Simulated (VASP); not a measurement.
**Si16HC16 (a cell with a defect): single point with PBE**

Si16HC16 (a cell with a defect):

```xyz
33
Lattice="6.1879 0.0000 0.0000 -3.0940 5.3589 0.0000 0.0000 0.0000 10.1288" Properties=species:S:1:pos:R:3 pbc="T T T"
Si    1.5587    0.9423    9.4901
Si   -0.0296    1.7919    4.4384
Si   -0.0249    0.0105    6.9750
Si   -0.0034   -0.0022    1.8892
Si    0.0818    3.4779    9.4304
Si   -1.5736    4.4722    4.4204
Si   -1.6028    2.7150    6.9523
Si   -1.5403    2.6664    1.8816
Si    4.6487    0.8843    9.4871
Si    3.0652    1.7930    4.4195
Si    3.0509    0.0514    6.9009
Si    3.0972   -0.0195    1.8662
Si    3.1354    3.5639    9.5357
Si    1.5187    4.4772    4.4303
Si    1.4487    2.7052    6.9839
Si    1.5856    2.6771    1.9540
C     1.5430    0.8885    7.5590
C    -0.0030    1.7848    2.5470
C    -0.0212    0.0006    5.0762
C     0.0169    0.0098    0.0068
C    -0.0887    3.6875    7.4923
C    -1.5602    4.4592    2.5246
C    -1.5795    2.6835    5.0591
C    -1.5043    2.6704    0.0010
C     4.6168    0.9178    7.5784
C     3.1058    1.7632    2.5498
C     3.0744    0.0197    5.0297
C     3.1039   -0.0359   -0.0117
C     3.0335    3.5753    7.6137
C     1.5406    4.4746    2.5503
C     1.5242    2.6893    5.0686
C     1.6723    2.7034    0.1481
H     0.6466    2.2760    8.6554
```

```
Program             : VASP 6.6.1
Task                : single point
Functional          : PBE
Potentials or basis : VASP PAW PBE potentials, release 64 (Si, C, H)
Cutoff              : 520 eV
k mesh              : 1 × 1 × 1, shifted
Occupations         : fermi-dirac, width 0.01 eV
Spin                : no spin polarisation
```

| Quantity | Value |
| --- | --- |
| Largest force | 2.230 eV/Å |

Forces in eV/Å, atoms in the order of the input:
```
Si  -0.232  0.345 -0.123
Si   0.131 -0.044 -0.027
Si   0.093 -0.013 -0.014
Si  -0.061  0.101 -0.025
Si  -0.050 -0.078  0.148
Si   0.133 -0.024 -0.035
Si   0.267  0.003  0.054
Si  -0.065  0.092 -0.007
Si  -0.048  0.095  0.004
Si   0.161 -0.013 -0.014
Si   0.274  0.039 -0.036
Si  -0.116  0.100 -0.097
Si  -0.062  0.241  0.021
Si   0.134 -0.017 -0.035
Si   0.272 -0.154 -0.224
Si  -0.129  0.191 -0.022
C    0.141  0.017 -0.175
C    0.208 -0.017 -0.028
C   -0.047  0.068  0.001
C    0.146  0.063 -0.054
C    0.057  0.082  0.059
C    0.155 -0.039  0.028
C   -0.063  0.103  0.092
C    0.017 -0.033  0.099
C   -0.039  0.041  0.042
C    0.214  0.010  0.007
C   -0.123  0.035 -0.005
C    0.033  0.110  0.059
C   -0.086  0.092  0.048
C    0.152 -0.064  0.044
C   -0.060  0.036 -0.042
C    0.131  0.204 -0.112
H   -1.536 -1.573  0.369
```

Levels at points of the mesh, in eV from the Fermi level:
```csv
k point,band 61,band 62,band 63,band 64,band 65,band 66,band 67,band 68,band 69,band 70
"(0.25, 0.25, 0.25)",-3.10,-3.03,-2.79,-2.51,-0.56,1.61,1.86,2.03,2.18,2.35
```

Wall time 7.7 min on 1 thread of Intel Xeon 8481C (shared host), peak memory 0.47 GiB.

Caveat: the k points lie up to 0.59 Å⁻¹ apart; the cell carries a net charge on a neutralising background, which shifts energy and pressure; the cell is charged against a uniform background, so pressure and absolute levels hang on convention.
